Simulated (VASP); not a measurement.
# Os (P6_3/mmc) in VASP: electric field gradients with r2SCAN

Aim: the electric field gradients of Os with r2SCAN.

All numbers are computed with VASP 6.6.1; they aren't measurements. Logs are shortened: lines on timing, memory, paths and dates and some standing lists are left out, and cuts for length are marked.

**1. The cell of the first run**

It takes space group P6_3/mmc (No. 194, hexagonal). The conventional cell has a = 2.709 Å, b = 2.709 Å, c = 4.268 Å, α = 90.00°, β = 90.00°, γ = 120.00°. Os (site symmetry -6m2) has 12 Os at 2.65 to 2.71 Å within 3.5 Å.

**2. Electric field gradients, r2SCAN (13.56 Å³/atom)**

File POSCAR:

```
Os
1.0
    2.7090197602      0.0000000000      0.0000000000
   -1.3545098801      2.3460799317      0.0000000000
    0.0000000000      0.0000000000      4.2678433467
Os
2
Direct
    0.3333333333      0.6666666667      0.2500000000
    0.6666666667      0.3333333333      0.7500000000
```

File INCAR.step1:

```
PREC = Accurate ; ENCUT = 460
ISMEAR = -1 ; SIGMA = 0.05
LREAL = False ; LASPH = True
NELM = 120 ; NBANDS = 23
GGA = PE ; ALGO = Normal
EDIFF = 1E-5 ; LWAVE = True
LCHARG = False ; GGA_COMPAT = False
```

File INCAR.step2:

```
PREC = Accurate ; ENCUT = 460
EDIFF = 1E-8 ; ISMEAR = -1
SIGMA = 0.05 ; LREAL = False
LASPH = True ; NELM = 120
ALGO = Normal ; ISIF = 2
LWAVE = False ; LCHARG = False
METAGGA = R2SCAN ; LMIXTAU = True
LEFG = True ; NBANDS = 23
ISTART = 1 ; GGA_COMPAT = False
```

File KPOINTS:

```
Automatic mesh
0
Gamma
  15 15 9
```

Potentials or basis: VASP PAW PBE potentials, release 64 (Os_sv_GW).

Started as:

```sh
$ cat potpaw_PBE.64/Os_sv_GW/POTCAR > POTCAR
$ cp INCAR.step1 INCAR
$ mpirun -np 1 vasp_std > vasp.out
$ cp INCAR.step2 INCAR
$ mpirun -np 1 vasp_std > vasp.out
```

OUTCAR:

```text
PREC = Accurate
   ENCUT = 460
   EDIFF = 1E-8
   ISMEAR = -1
   LREAL = False
   LASPH = True
   NELM = 120
   ISIF = 2
   METAGGA = R2SCAN
   ISTART = 1

 ion  position               nearest neighbor table
   1  0.333  0.667  0.250-   2 2.65   2 2.65   2 2.65   2 2.65   2 2.65   2 2.65
   2  0.667  0.333  0.750-   1 2.65   1 2.65   1 2.65   1 2.65   1 2.65   1 2.65

  LATTYP: Found a hexagonal cell.
 ALAT       =     2.7090197602
 C/A-ratio  =     1.5754197918

  Lattice vectors:

 A1 = (   2.7090197602,   0.0000000000,   0.0000000000)
 A2 = (  -1.3545098801,   2.3460799317,   0.0000000000)
 A3 = (   0.0000000000,   0.0000000000,   4.2678433467)

Analysis of symmetry for initial positions (statically):
=====================================================================
 Subroutine PRICEL returns:
 Original cell was already a primitive cell.

 Routine SETGRP: Setting up the symmetry group for a
 hexagonal supercell.

 Subroutine GETGRP returns: Found 24 space group operations
 (whereof 12 operations were pure point group operations)
 out of a pool of 24 trial point group operations.

The static configuration has the point symmetry D_3d.
 The point group associated with its full space group is D_6h.

Analysis of symmetry for dynamics (positions and initial velocities):
=====================================================================
 Subroutine PRICEL returns:
 Original cell was already a primitive cell.

 Routine SETGRP: Setting up the symmetry group for a
 hexagonal supercell.

 Subroutine GETGRP returns: Found 24 space group operations
 (whereof 12 operations were pure point group operations)
 out of a pool of 24 trial point group operations.

The dynamic configuration has the point symmetry D_3d.
 The point group associated with its full space group is D_6h.

 Subroutine INISYM returns: Found 24 space group operations
 (whereof 12 operations are pure point group operations),
 and found     1 'primitive' translations

----------------------------------------------------------------------------------------

                                     Primitive cell

  volume of cell :      27.1246

  direct lattice vectors                    reciprocal lattice vectors
     2.709019760  0.000000000  0.000000000     0.369137211  0.213121468  0.000000000
    -1.354509880  2.346079932  0.000000000     0.000000000  0.426242937  0.000000000
     0.000000000  0.000000000  4.267843347     0.000000000  0.000000000  0.234310381

  length of vectors
     2.709019760  2.709019760  4.267843347     0.426242937  0.426242937  0.234310381

  position of ions in fractional coordinates (direct lattice)
     0.333333333  0.666666667  0.250000000
     0.666666667  0.333333333  0.750000000

  ion indices of the primitive-cell ions
   primitive index   ion index
                 1           1
                 2           2

----------------------------------------------------------------------------------------

 KPOINTS: Automatic mesh

Automatic generation of k-mesh.
 Grid dimensions read from file:
 generate k-points for:   15   15    9

 Generating k-lattice:

  Cartesian coordinates                     Fractional coordinates (reciprocal lattice)
     0.024609147  0.014208098  0.000000000     0.066666667  0.000000000  0.000000000
     0.000000000  0.028416196  0.000000000     0.000000000  0.066666667  0.000000000
     0.000000000  0.000000000  0.026034487     0.000000000  0.000000000  0.111111111

  Length of vectors
     0.028416196  0.028416196  0.026034487

  Shift w.r.t. Gamma in fractional coordinates (k-lattice)
     0.000000000  0.000000000  0.000000000

 Subroutine IBZKPT returns following result:
 ===========================================

 Found    135 irreducible k-points:

 Following reciprocal coordinates:
            Coordinates               Weight
  0.000000  0.000000  0.000000      1.000000
  0.066667  0.000000  0.000000      6.000000
  0.133333  0.000000  0.000000      6.000000
  0.200000  0.000000  0.000000      6.000000
  0.266667  0.000000  0.000000      6.000000
  0.333333 -0.000000  0.000000      6.000000
[... 16 lines left out ...]
  0.333333  0.200000  0.000000     12.000000
  0.400000  0.200000  0.000000      6.000000
 [... further k-points ...]
   k-points           NKPTS =    135   k-points in BZ     NKDIM =    135   number of bands    NBANDS=     23
   number of dos      NEDOS =    301   number of ions     NIONS =      2
   total plane-waves  NPLWV =  12000
   dimension x,y,z NGX =    20 NGY =   20 NGZ =   30
   dimension x,y,z NGXF=    40 NGYF=   40 NGZF=   60
   ions per type =               2
   NGX,Y,Z   is equivalent  to a cutoff of  12.27, 12.27, 11.69 a.u.
   NGXF,Y,Z  is equivalent  to a cutoff of  24.55, 24.55, 23.37 a.u.
 SYSTEM =  unknown system
   PREC   = accura    normal or accurate (medium, high low for compatibility)
   ISTART =      1    job   : 0-new  1-cont  2-samecut
   ICHARG =      0    charge: 1-file 2-atom 10-const
   ISPIN  =      1    spin polarized calculation?
   LNONCOLLINEAR =      F non collinear calculations
   LSORBIT =      F    spin-orbit coupling
   LASPH  =      T    aspherical Exc in radial PAW
   ENCUT  =  460.0 eV  33.81 Ry    5.81 a.u.   4.74  4.74  7.46*2*pi/ulx,y,z
   NELM   =    120;   NELMIN=  2; NELMDL=  0     # of ELM steps
   EDIFF  = 0.1E-07   stopping-criterion for ELM
   LREAL  =      F    real-space projection
   EDIFFG = 0.1E-06   stopping-criterion for IOM
   NSW    =      0    number of steps for IOM
   IBRION =     -1    ionic relax: 0-MD 1-quasi-New 2-CG
   NFREE  =      0    steps in history (QN), initial steepest desc. (CG)
   ISIF   =      2    stress and relaxation
   ISYM   =      2    0-nonsym 1-usesym 2-fastsym
   POTIM  = 0.5000    time-step for ionic-motion
   TEBEG  =    0.0;   TEEND  =   0.0 temperature during run
   PSTRESS=    0.0 pullay stress
   NELECT =      32.0000    total number of electrons
   NUPDOWN=      -1.0000    fix difference up-down
   EMIN   =  10.00;   EMAX   =-10.00  energy-range for DOS
   EFERMI =   0.00;   METHOD = LEGACY
   ISMEAR =    -1;   SIGMA  =   0.05  broadening in eV -4-tet -1-fermi 0-gaus
   EFERMI_NEDOS =   21; number of points for ismear=-14 and -15
   IALGO  =     38    algorithm
   IMIX   =      4    mixing-type and parameters
     AMIX     =   0.40;   BMIX     =  1.00
     AMIX_MAG =   1.60;   BMIX_MAG =  1.00
  volume/ion in A,a.u.               =      13.56        91.52
  Fermi-wavevector in a.u.,A,eV,Ry     =   1.729831  3.268907 40.712921  2.992315
  Thomas-Fermi vector in A             =   2.804502
   LORBIT       =      0    0 simple, 1 ext, 2 COOP (PROOUT), +10 PAW based schemes
   METAGGA = R2SCAN    functional components
   LHFCALC =     F    Hartree Fock is set to
   AEXX    =    0.0000 exact exchange contribution
   IVDW    =     0    specifies the selected vdW correction
   LEPSILON=     F    determine dielectric tensor
   LRPA    =     F    only Hartree local field effects (RPA)
 non-spin polarized calculation
  energy-cutoff  :      460.00
  volume of cell :       27.12
 maximum number of plane-waves:       633
 NGX is ok and might be reduce to    20

 number of electron      32.0000000 magnetization

 Free energy of the ion-electron system (eV)
  ---------------------------------------------------
  ext. energy  EPLUGINS =         0.00000000
  ---------------------------------------------------
  free energy    TOTEN  =      -108.14093051 eV

  energy without entropy =     -108.13340361  energy(sigma->0) =     -108.13716706

 E-fermi :  14.1748     XC(G=0): -16.2452

 val. band max:       14.1527190298   @ k =   0.2667   0.0000   0.2222
 cond. band min:      14.1824049750   @ k =   0.1333   0.0000   0.3333
 fundamental gap:      0.0296859451
 Fermi energy:        14.1747520119

 k-point     1 :       0.0000    0.0000    0.0000
  band No.  band energies     occupation
      1     -74.5840      2.00000
      2     -74.4325      2.00000
      3     -34.0833      2.00000
      4     -32.9722      2.00000
      5     -32.9722      2.00000
      6     -32.7609      2.00000
[... 15 lines left out ...]
     22      28.1000      0.00000
     23      30.6909      0.00000

 k-point     2 :       0.0667    0.0000    0.0000
  band No.  band energies     occupation
      1     -74.5793      2.00000
      2     -74.4308      2.00000
      3     -34.0650      2.00000
      4     -33.0109      2.00000
      5     -32.9854      2.00000
      6     -32.8018      2.00000
[... 15 lines left out ...]
     22      28.5139      0.00000
     23      30.9422      0.00000

 k-point     3 :       0.1333    0.0000    0.0000
  band No.  band energies     occupation
      1     -74.5660      2.00000
      2     -74.4261      2.00000
      3     -34.0117      2.00000
      4     -33.1199      2.00000
      5     -33.0218      2.00000
      6     -32.9146      2.00000
[... 15 lines left out ...]
     22      29.6043      0.00000
     23      31.5335      0.00000

 k-point     4 :       0.2000    0.0000    0.0000
  band No.  band energies     occupation
      1     -74.5459      2.00000
      2     -74.4197      2.00000
      3     -33.9286      2.00000
      4     -33.2805      2.00000
      5     -33.0763      2.00000
      6     -33.0733      2.00000
[... 15 lines left out ...]
     22      30.3258      0.00000
     23      31.2970      0.00000

 k-point     5 :       0.2667    0.0000    0.0000
  band No.  band energies     occupation
      1     -74.5216      2.00000
      2     -74.4135      2.00000
      3     -33.8232      2.00000
      4     -33.4645      2.00000
      5     -33.2566      2.00000
      6     -33.1306      2.00000
[... 434 lines left out ...]
 k-point    22 :       0.2667    0.2000    0.0000
  band No.  band energies     occupation
      1     -74.4691      2.00000
      2     -74.4083      2.00000
      3     -33.6604      2.00000
      4     -33.5625      2.00000
      5     -33.5546      2.00000
      6     -33.2719      2.00000
[... 15 lines left out ...]
     22      25.0925      0.00000
     23      26.9923      0.00000

 k-point    23 :       0.3333    0.2000    0.0000
  band No.  band energies     occupation
      1     -74.4518      2.00000
      2     -74.4109      2.00000
      3     -33.7414      2.00000
      4     -33.5541      2.00000
      5     -33.4596      2.00000
      6     -33.3606      2.00000
[... 15 lines left out ...]
     22      25.5196      0.00000
     23      28.3502      0.00000

 k-point    24 :       0.4000    0.2000    0.0000
  band No.  band energies     occupation
      1     -74.4441      2.00000
      2     -74.4133      2.00000
      3     -33.7688      2.00000
      4     -33.5423      2.00000
      5     -33.4095      2.00000
      6     -33.4051      2.00000
[... 15 lines left out ...]
     22      26.2186      0.00000
     23      28.9320      0.00000

 [... further k-points ...]
[... 5 lines left out ...]
  --------------------------------------------------------------------------------------
  -------------------------------------------------------------------------------------
  Total        1.9382177      1.9382177      2.4722891     -0.0000000      0.0000000      0.0000000
  in kB      114.4852880    114.4852880    146.0314468     -0.0000000      0.0000000      0.0000000
  external PRESSURE =     125.0006743 kB  Pullay stress =       0.0000000 kB

 VOLUME and BASIS-vectors are now :
 -----------------------------------------------------------------------------
  energy-cutoff  :      460.00
  volume of cell :       27.12
      direct lattice vectors                 reciprocal lattice vectors
     2.709019760  0.000000000  0.000000000     0.369137211  0.213121468  0.000000000
    -1.354509880  2.346079932  0.000000000     0.000000000  0.426242937  0.000000000
     0.000000000  0.000000000  4.267843347     0.000000000  0.000000000  0.234310381

 POSITION                                       TOTAL-FORCE (eV/Angst)
 -----------------------------------------------------------------------------------
     -0.00000      1.56405      1.06696         0.000000      0.000000      0.000000
      1.35451      0.78203      3.20088        -0.000000     -0.000000      0.000000
 -----------------------------------------------------------------------------------
    total drift:                               -0.000000      0.000000     -0.000000

  FREE ENERGIE OF THE ION-ELECTRON SYSTEM (eV)
  ---------------------------------------------------
  free  energy   TOTEN  =      -108.1409305071 eV

  energy  without entropy=     -108.1334036109  energy(sigma->0) =     -108.13716706

 Electric field gradients (V/A^2)
---------------------------------------------------------------------
 ion       V_xx      V_yy      V_zz      V_xy      V_xz      V_yz
---------------------------------------------------------------------
   1      37.317    37.317   -74.634     0.000     0.000    -0.000
   2      37.317    37.317   -74.634     0.000    -0.000     0.000
---------------------------------------------------------------------

 Electric field gradients after diagonalization (V/A^2)
 (convention: |V_zz| > |V_xx| > |V_yy|)
----------------------------------------------------------------------
 ion       V_xx      V_yy      V_zz     asymmetry (V_yy - V_xx)/ V_zz
----------------------------------------------------------------------
   1      37.317    37.317   -74.634       0.000
   2      37.317    37.317   -74.634       0.000
----------------------------------------------------------------------

           NMR quadrupolar parameters

 Cq : quadrupolar parameter    Cq=e*Q*V_zz/h
 eta: asymmetry parameters     (V_yy - V_xx)/ V_zz
 Q  : nuclear electric quadrupole moment in mb (millibarn)
----------------------------------------------------------------------
 ion       Cq(MHz)       eta       Q (mb)
----------------------------------------------------------------------
   1      -0.180       0.000       1.000
   2      -0.180       0.000       1.000
----------------------------------------------------------------------
```

It took 6.2 min on 1 thread of AMD EPYC 7R43 (Zen 3), shared host; peak memory 0.15 GiB.

What came out:

- Free energy: -108.1409 eV
- Pressure: 12.5 GPa
- Band gap on the k mesh: zero (bands 16 and 17 overlap by 4.16 eV)
- Largest electric field gradient by atom: Os -74.6 V/Å²

Levels at points of the mesh, in eV from the Fermi level:
| k point | band 12 | band 13 | band 14 | band 15 | band 16 | band 17 | band 18 | band 19 | band 20 | band 21 |
| --- | --- | --- | --- | --- | --- | --- | --- | --- | --- | --- |
| (0.00, 0.00, 0.00) | -3.31 | -2.99 | -2.39 | -2.39 | -1.73 | -1.73 | 0.03 | 1.85 | 1.85 | 9.96 |

Electric field gradients, principal values (V/Å²):
| atom | least | middle | greatest (by size) |
| --- | --- | --- | --- |
| 1 Os | 37.317 | 37.317 | -74.634 |
| 2 Os | 37.317 | 37.317 | -74.634 |

Caveat: the cell stands under pressure; without QUAD_EFG the Cq values of the log hold for a quadrupole moment of 1 mb, not for the nuclei; the PAW data sets were made with another functional, which shifts forces and pressure a little; spin-orbit coupling is left out, which moves the levels of the heavy elements.

The gap in the log of VASP goes by the Fermi energy; the results here count the filled bands.